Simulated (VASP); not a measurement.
# Be (P6_3/mmc) in VASP: further runs

Runs on Be. Level: BLYP. Tasks: single point.

Everything below comes from runs of VASP 6.6.1. Logs are shortened: lines on timing, memory, paths and dates and some standing lists are left out, and cuts for length are marked.

## Step 1: The cell of the first run

Symmetry: P6_3/mmc, No. 194, hexagonal system. Conventional cell: a = 2.360 Å, b = 2.360 Å, c = 3.684 Å, α = 90.00°, β = 90.00°, γ = 120.00°. Be (site symmetry -6m2) has 12 Be at 2.29 to 2.36 Å within 3.0 Å.

## Step 2: Single point, BLYP (8.88 Å³/atom)

The input, INCAR:

```
SYSTEM = Be
  PREC = Accurate
  ENCUT = 520
  EDIFF = 1E-7
  ISMEAR = -1
  SIGMA = 0.1
  LREAL = .FALSE.
  LASPH = .TRUE.
  NELM = 60
  ALGO = Normal
  ISIF = 2
  LWAVE = .FALSE.
  LCHARG = .TRUE.
  GGA = B5
  ALDAX = 1.0
  AGGAX = 1.0
  AGGAC = 1.0
  ALDAC = 0.0
  LELF = .TRUE.
  LVHAR = .TRUE.
  NBANDS = 9
```

The input, KPOINTS:

```
regular mesh
0
G
  26 26 15
  0 0 0
```

The input, POSCAR:

```
Be
1.0
    2.3595586553      0.0000000000      0.0000000000
   -1.1797793277      2.0434377372      0.0000000000
    0.0000000000      0.0000000000      3.6842136523
Be
2
Direct
    0.3333333333      0.6666666667      0.2500000000
    0.6666666667      0.3333333333      0.7500000000
```

Potentials or basis: VASP PAW PBE potentials, release 64 (Be).

Launch:

```
$ cat potpaw_PBE.64/Be/POTCAR > POTCAR
$ mpirun -np 1 vasp_std > vasp.out
```

OUTCAR:

```text
SYSTEM = Be
   PREC = Accurate
   ENCUT = 520
   EDIFF = 1E-7
   ISMEAR = -1
   LREAL = .FALSE.
   LASPH = .TRUE.
   NELM = 60
   ISIF = 2
   GGA = B5

 ion  position               nearest neighbor table
   1  0.333  0.667  0.250-   2 2.29   2 2.29   2 2.29   2 2.29   2 2.29   2 2.29
   2  0.667  0.333  0.750-   1 2.29   1 2.29   1 2.29   1 2.29   1 2.29   1 2.29

  LATTYP: Found a hexagonal cell.
 ALAT       =     2.3595586553
 C/A-ratio  =     1.5613994778

  Lattice vectors:

 A1 = (   2.3595586553,   0.0000000000,   0.0000000000)
 A2 = (  -1.1797793277,   2.0434377372,   0.0000000000)
 A3 = (   0.0000000000,   0.0000000000,   3.6842136523)

Analysis of symmetry for initial positions (statically):
=====================================================================
 Subroutine PRICEL returns:
 Original cell was already a primitive cell.

 Routine SETGRP: Setting up the symmetry group for a
 hexagonal supercell.

 Subroutine GETGRP returns: Found 24 space group operations
 (whereof 12 operations were pure point group operations)
 out of a pool of 24 trial point group operations.

The static configuration has the point symmetry D_3d.
 The point group associated with its full space group is D_6h.

Analysis of symmetry for dynamics (positions and initial velocities):
=====================================================================
 Subroutine PRICEL returns:
 Original cell was already a primitive cell.

 Routine SETGRP: Setting up the symmetry group for a
 hexagonal supercell.

 Subroutine GETGRP returns: Found 24 space group operations
 (whereof 12 operations were pure point group operations)
 out of a pool of 24 trial point group operations.

The dynamic configuration has the point symmetry D_3d.
 The point group associated with its full space group is D_6h.

 Subroutine INISYM returns: Found 24 space group operations
 (whereof 12 operations are pure point group operations),
 and found     1 'primitive' translations

----------------------------------------------------------------------------------------

                                     Primitive cell

  volume of cell :      17.7638

  direct lattice vectors                    reciprocal lattice vectors
     2.359558655  0.000000000  0.000000000     0.423808070  0.244685703  0.000000000
    -1.179779328  2.043437737  0.000000000     0.000000000  0.489371407  0.000000000
     0.000000000  0.000000000  3.684213652     0.000000000  0.000000000  0.271428341

  length of vectors
     2.359558655  2.359558655  3.684213652     0.489371407  0.489371407  0.271428341

  position of ions in fractional coordinates (direct lattice)
     0.333333333  0.666666667  0.250000000
     0.666666667  0.333333333  0.750000000

  ion indices of the primitive-cell ions
   primitive index   ion index
                 1           1
                 2           2

----------------------------------------------------------------------------------------

 KPOINTS: regular mesh

Automatic generation of k-mesh.
 Grid dimensions read from file:
 generate k-points for:   26   26   15

 Generating k-lattice:

  Cartesian coordinates                     Fractional coordinates (reciprocal lattice)
     0.016300310  0.009410989  0.000000000     0.038461538  0.000000000  0.000000000
     0.000000000  0.018821977  0.000000000     0.000000000  0.038461538  0.000000000
     0.000000000  0.000000000  0.018095223     0.000000000  0.000000000  0.066666667

  Length of vectors
     0.018821977  0.018821977  0.018095223

  Shift w.r.t. Gamma in fractional coordinates (k-lattice)
     0.000000000  0.000000000  0.000000000

 Subroutine IBZKPT returns following result:
 ===========================================

 Found    560 irreducible k-points:

 Following reciprocal coordinates:
            Coordinates               Weight
  0.000000  0.000000  0.000000      1.000000
  0.038462 -0.000000  0.000000      6.000000
  0.076923 -0.000000  0.000000      6.000000
  0.115385  0.000000  0.000000      6.000000
  0.153846  0.000000  0.000000      6.000000
  0.192308  0.000000  0.000000      6.000000
[... 16 lines left out ...]
  0.346154  0.038462  0.000000     12.000000
  0.384615  0.038462  0.000000     12.000000
 [... further k-points ...]
   k-points           NKPTS =    560   k-points in BZ     NKDIM =    560   number of bands    NBANDS=      9
   number of dos      NEDOS =    301   number of ions     NIONS =      2
   total plane-waves  NPLWV =   9072
   dimension x,y,z NGX =    18 NGY =   18 NGZ =   28
   dimension x,y,z NGXF=    36 NGYF=   36 NGZF=   56
   ions per type =               2
   NGX,Y,Z   is equivalent  to a cutoff of  12.68, 12.68, 12.63 a.u.
   NGXF,Y,Z  is equivalent  to a cutoff of  25.36, 25.36, 25.27 a.u.
 SYSTEM =  Be
   PREC   = accura    normal or accurate (medium, high low for compatibility)
   ISTART =      0    job   : 0-new  1-cont  2-samecut
   ICHARG =      2    charge: 1-file 2-atom 10-const
   ISPIN  =      1    spin polarized calculation?
   LNONCOLLINEAR =      F non collinear calculations
   LSORBIT =      F    spin-orbit coupling
   LASPH  =      T    aspherical Exc in radial PAW
   ENCUT  =  520.0 eV  38.22 Ry    6.18 a.u.   4.39  4.39  6.85*2*pi/ulx,y,z
   NELM   =     60;   NELMIN=  2; NELMDL= -5     # of ELM steps
   EDIFF  = 0.1E-06   stopping-criterion for ELM
   LREAL  =      F    real-space projection
   EDIFFG = 0.1E-05   stopping-criterion for IOM
   NSW    =      0    number of steps for IOM
   IBRION =     -1    ionic relax: 0-MD 1-quasi-New 2-CG
   NFREE  =      0    steps in history (QN), initial steepest desc. (CG)
   ISIF   =      2    stress and relaxation
   ISYM   =      2    0-nonsym 1-usesym 2-fastsym
   POTIM  = 0.5000    time-step for ionic-motion
   TEBEG  =    0.0;   TEEND  =   0.0 temperature during run
   PSTRESS=    0.0 pullay stress
   NELECT =       4.0000    total number of electrons
   NUPDOWN=      -1.0000    fix difference up-down
   EMIN   =  10.00;   EMAX   =-10.00  energy-range for DOS
   EFERMI =   0.00;   METHOD = LEGACY
   ISMEAR =    -1;   SIGMA  =   0.10  broadening in eV -4-tet -1-fermi 0-gaus
   EFERMI_NEDOS =   21; number of points for ismear=-14 and -15
   IALGO  =     38    algorithm
   IMIX   =      4    mixing-type and parameters
     AMIX     =   0.40;   BMIX     =  1.00
     AMIX_MAG =   1.60;   BMIX_MAG =  1.00
  volume/ion in A,a.u.               =       8.88        59.94
  Fermi-wavevector in a.u.,A,eV,Ry     =   0.995977  1.882123 13.496565  0.991970
  Thomas-Fermi vector in A             =   2.128034
   LORBIT       =      0    0 simple, 1 ext, 2 COOP (PROOUT), +10 PAW based schemes
   GGA     = B5    functional components
   LHFCALC =     F    Hartree Fock is set to
   AEXX    =    0.0000 exact exchange contribution
   IVDW    =     0    specifies the selected vdW correction
   LEPSILON=     F    determine dielectric tensor
   LRPA    =     F    only Hartree local field effects (RPA)
 non-spin polarized calculation
  energy-cutoff  :      520.00
  volume of cell :       17.76
 maximum number of plane-waves:       496
 NGX is ok and might be reduce to    18

 number of electron       4.0000000 magnetization

 Free energy of the ion-electron system (eV)
  ---------------------------------------------------
  ext. energy  EPLUGINS =         0.00000000
  ---------------------------------------------------
  free energy    TOTEN  =        -6.15044727 eV

  energy without entropy =       -6.14689818  energy(sigma->0) =       -6.14867273

 E-fermi :   6.6187     XC(G=0):  -9.6855

 val. band max:        6.5410509266   @ k =   0.2692   0.1154   0.0000
 cond. band min:       6.6328022761   @ k =   0.3462   0.0000   0.0000
 fundamental gap:      0.0917513495
 Fermi energy:         6.6187199908

 k-point     1 :       0.0000    0.0000    0.0000
  band No.  band energies     occupation
      1      -4.0930      2.00000
      2       2.5859      2.00000
      3       7.4733      0.00039
      4      20.6947      0.00000
      5      20.6947      0.00000
      6      23.4056      0.00000
      7      23.4056      0.00000
      8      25.3348      0.00000
      9      31.9476      0.00000

 k-point     2 :       0.0385   -0.0000    0.0000
  band No.  band energies     occupation
      1      -4.0528      2.00000
      2       2.6368      2.00000
      3       7.4881      0.00034
      4      20.3871      0.00000
      5      20.4602      0.00000
      6      23.4007      0.00000
      7      23.5249      0.00000
      8      25.2607      0.00000
      9      30.9533      0.00000

 k-point     3 :       0.0769   -0.0000    0.0000
  band No.  band energies     occupation
      1      -3.9321      2.00000
      2       2.7893      2.00000
      3       7.5311      0.00022
      4      19.5518      0.00000
      5      19.8975      0.00000
      6      23.3658      0.00000
      7      23.7349      0.00000
      8      25.0242      0.00000
      9      29.6208      0.00000

 k-point     4 :       0.1154    0.0000    0.0000
  band No.  band energies     occupation
      1      -3.7308      2.00000
      2       3.0433      2.00000
      3       7.5981      0.00011
      4      18.3711      0.00000
      5      19.2023      0.00000
      6      23.2671      0.00000
      7      23.8391      0.00000
      8      24.5856      0.00000
      9      28.2227      0.00000
[... 205 lines left out ...]
 k-point    22 :       0.3077    0.0385    0.0000
  band No.  band energies     occupation
      1      -1.1600      2.00000
      2       6.2440      1.95391
      3       7.1368      0.01118
      4      12.1284      0.00000
      5      15.5679      0.00000
      6      18.0037      0.00000
      7      19.2837      0.00000
      8      22.3429      0.00000
      9      24.5355      0.00000

 k-point    23 :       0.3462    0.0385    0.0000
  band No.  band energies     occupation
      1      -0.4460      2.00000
      2       6.3827      1.82755
      3       7.1147      0.01393
      4      11.9581      0.00000
      5      15.1505      0.00000
      6      16.5123      0.00000
      7      18.2662      0.00000
      8      22.0782      0.00000
      9      24.4374      0.00000

 k-point    24 :       0.3846    0.0385    0.0000
  band No.  band energies     occupation
      1       0.3335      2.00000
      2       5.4490      1.99998
      3       8.0482      0.00000
      4      12.0908      0.00000
      5      14.7835      0.00000
      6      15.0904      0.00000
      7      17.3903      0.00000
      8      21.8702      0.00000
      9      24.3818      0.00000

 [... further k-points ...]
[... 5 lines left out ...]
  --------------------------------------------------------------------------------------
  -------------------------------------------------------------------------------------
  Total       -1.2044399     -1.2044399     -1.3288338      0.0000000      0.0000000      0.0000000
  in kB     -108.6322361   -108.6322361   -119.8517131      0.0000000      0.0000000      0.0000000
  external PRESSURE =    -112.3720618 kB  Pullay stress =       0.0000000 kB

 VOLUME and BASIS-vectors are now :
 -----------------------------------------------------------------------------
  energy-cutoff  :      520.00
  volume of cell :       17.76
      direct lattice vectors                 reciprocal lattice vectors
     2.359558655  0.000000000  0.000000000     0.423808070  0.244685703  0.000000000
    -1.179779328  2.043437737  0.000000000     0.000000000  0.489371407  0.000000000
     0.000000000  0.000000000  3.684213652     0.000000000  0.000000000  0.271428341

 POSITION                                       TOTAL-FORCE (eV/Angst)
 -----------------------------------------------------------------------------------
     -0.00000      1.36229      0.92105        -0.000000      0.000000      0.000000
      1.17978      0.68115      2.76316         0.000000     -0.000000      0.000000
 -----------------------------------------------------------------------------------
    total drift:                                0.000000     -0.000000      0.000000

  FREE ENERGIE OF THE ION-ELECTRON SYSTEM (eV)
  ---------------------------------------------------
  free  energy   TOTEN  =        -6.1504472671 eV

  energy  without entropy=       -6.1468981845  energy(sigma->0) =       -6.14867273
```

Wall time 26 s (1 thread of Intel Xeon 8481C, shared host); peak memory 0.19 GiB.

What came out:

| Item | Value |
| --- | --- |
| Free energy | -6.1504 eV |
| Pressure | -11.2 GPa |
| Band gap on the k mesh | zero (bands 2 and 3 overlap by 1.61 eV) |

Caveat: the cell stands under tension; the PAW data sets were made with another functional, which shifts forces and pressure a little.

(Part 1 of 2 ends here.)

The gap in the log of VASP goes by the Fermi energy; the results here count the filled bands.